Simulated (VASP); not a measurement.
Input of a VASP 6.6.1 run:

File INCAR:

```
  PREC = Accurate
  ENCUT = 520
  EDIFF = 1E-6
  ISMEAR = 0
  SIGMA = 0.1
  LREAL = F
  LASPH = T
  NELM = 80
  ALGO = Normal
  ISIF = 2
  LWAVE = F
  LCHARG = T
  GGA = PE
  LELF = T
  LVHAR = T
  NBANDS = 26
```

The input KPOINTS:

```
Automatic mesh
0
Gamma
  3 3 3
```

File POSCAR:

```
SiC3
1.0
    2.8158357301      1.6257235168      3.3279791258
   -2.8158357301      1.6257235168      3.3279791258
    0.0000000000     -3.2514470335      3.3279791258
Si C
2 6
Direct
    0.6230388063      0.6230388063      0.6230388063
    0.3769611937      0.3769611937      0.3769611937
    0.7091980701      0.1459817851      0.1459817851
    0.8540182149      0.2908019299      0.8540182149
    0.1459817851      0.7091980701      0.1459817851
    0.2908019299      0.8540182149      0.8540182149
    0.1459817851      0.1459817851      0.7091980701
    0.8540182149      0.8540182149      0.2908019299
```

Potentials or basis: VASP PAW PBE potentials, release 64 (Si, C).

The run is started by

```console
$ cat potpaw_PBE.64/Si/POTCAR potpaw_PBE.64/C/POTCAR > POTCAR
$ mpirun -np 1 vasp_std > vasp.out
```

Estimate the largest force.

0.093 eV/Å.

Predict the band gap on the k mesh.

1.51 eV (least direct gap 2.11 eV).

Estimate the pressure.

0.1 GPa.

Forces on the atoms (eV/Å):
```
Si   0.000  0.000  0.092
Si   0.000  0.000 -0.092
C   -0.081 -0.047  0.005
C   -0.081  0.047 -0.005
C    0.081 -0.047  0.005
C    0.081  0.047 -0.005
C    0.000  0.093  0.005
C    0.000 -0.093 -0.005
```

Caveat: the k points lie up to 0.48 Å⁻¹ apart. A k mesh can miss the band edges.

The PBE single point behind this (8 atoms in its input) needed 18 s on one MPI rank of Intel Xeon 6975P-C (Granite Rapids). The host was shared with other jobs.
